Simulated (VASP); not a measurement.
Be: electric field gradients with PBEsol

The system is Be.

```
Be
1.0
     2.26478    0.00000    0.00000
    -1.13239    1.96136    0.00000
     0.00000    0.00000    3.57410
Be
2
Direct
  0.33333 0.66667 0.75000
  0.66667 0.33333 0.25000
```

```json
{
  "Program": "VASP 6.6.1",
  "Task": "electric field gradients",
  "Functional": "PBEsol",
  "Potentials or basis": "VASP PAW PBE potentials, release 64 (Be)",
  "Cutoff": "520 eV",
  "k mesh": "21 × 21 × 11",
  "Occupations": "fermi-dirac, width 0.05 eV",
  "Spin": "no spin polarisation",
  "Dipole correction": "no",
  "Further INCAR settings": "ALGO = Normal; EDIFF = 1e-08; NBANDS = 9"
}
```

| Item | Value |
| --- | --- |
| Pressure | -1.2 GPa |
| Band gap on the k mesh | zero (bands 2 and 3 overlap by 2.05 eV) |
| Largest electric field gradient by atom | Be -0.6 V/Å² |

Stress tensor (GPa, compression positive):
```
-1.14  0.00  0.00
 0.00 -1.14  0.00
 0.00  0.00 -1.39
```

Levels at points of the mesh, in eV from the Fermi level:
| k point | band 1 | band 2 | band 3 | band 4 | band 5 | band 6 | band 7 |
| --- | --- | --- | --- | --- | --- | --- | --- |
| (0.00, 0.00, 0.00) | -11.36 | -4.50 | 1.04 | 15.95 | 15.95 | 18.78 | 18.78 |

Electric field gradients, principal values (V/Å²):
```tsv
atom	least	middle	greatest (by size)
1 Be	0.283	0.283	-0.565
2 Be	0.283	0.283	-0.565
```

Run time: 11 s on 1 thread of Intel(R) Xeon(R) 6975P-C (Granite Rapids), on a shared host, peak memory 0.14 GiB.

Caveat: without QUAD_EFG the Cq values of the log hold for a quadrupole moment of 1 mb, not for the nuclei; the PAW data sets were made with another functional, which shifts forces and pressure a little.
